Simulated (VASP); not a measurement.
Wanted: the native input for a VASP 6.6.1 run.

* Task: relaxation of cell and atoms
* Functional: PBE
* Potentials or basis: VASP PAW PBE potentials, release 64 (Cr_pv)
* Cutoff: 600 eV
* k mesh: 6 × 6 × 2
* Occupations: gaussian, width 0.1 eV
* Spin: no spin polarisation
* Dipole correction: no
* Further INCAR settings: ALGO = Fast; EDIFF = 1e-06; IBRION = 2; EDIFFG = -0.04; NSW = 90; ISIF = 3

The structure of Cr lies in POSCAR:

```
Cr
1.0
    2.8812770771      0.0000000000      0.0000000000
   -1.4406385386      2.4952591441      0.0000000000
    0.0000000000      0.0000000000      7.8473806572
Cr
4
Direct
    0.0000000000      0.0000000000      0.2500000000
    0.0000000000      0.0000000000      0.7500000000
    0.3333333333      0.6666666667      0.7500000000
    0.6666666667      0.3333333333      0.2500000000
```

The input as run:

INCAR

```
ALGO = Fast
EDIFF = 1E-6
EDIFFG = -0.04
ENCUT = 600
GGA = PE
IBRION = 2
ISIF = 3
ISMEAR = 0
LASPH = T
LCHARG = F
LREAL = F
LWAVE = F
NELM = 100
NSW = 90
PREC = Accurate
SIGMA = 0.1
```

KPOINTS

```
k-points
0
Gamma
  6 6 2
```

Potentials or basis: VASP PAW PBE potentials, release 64 (Cr_pv).

Run with:

```bash
$ cat potpaw_PBE.64/Cr_pv/POTCAR > POTCAR
$ mpirun -np 1 vasp_std > vasp.out
```

Results of the run:

* Relaxed volume: 13.84 Å³/atom
* Relaxed cell: a = 3.797 Å, b = 3.797 Å, c = 4.433 Å, α = 90.00°, β = 90.00°, γ = 120.00°
* Space group after relaxing (to 0.05 Å): P6_3/mmc (No. 194)
* Energy gained by relaxing: 4960.4 meV/atom
* Ionic steps: 20
* Pressure after relaxing: 0.0 GPa
* Band gap on the k mesh: zero (band 24 reaches 8.42 eV, above the bottom of band 25 at 8.23 eV)

Caveat: the k points lie up to 0.71 Å⁻¹ apart in the final cell; the run has no spin polarisation.

Run time: 20 min on 1 thread of Intel(R) Xeon(R) Platinum 8259CL CPU @ 2.50GHz (Skylake/Cascade Lake), on a shared host, peak memory 0.2 GiB.
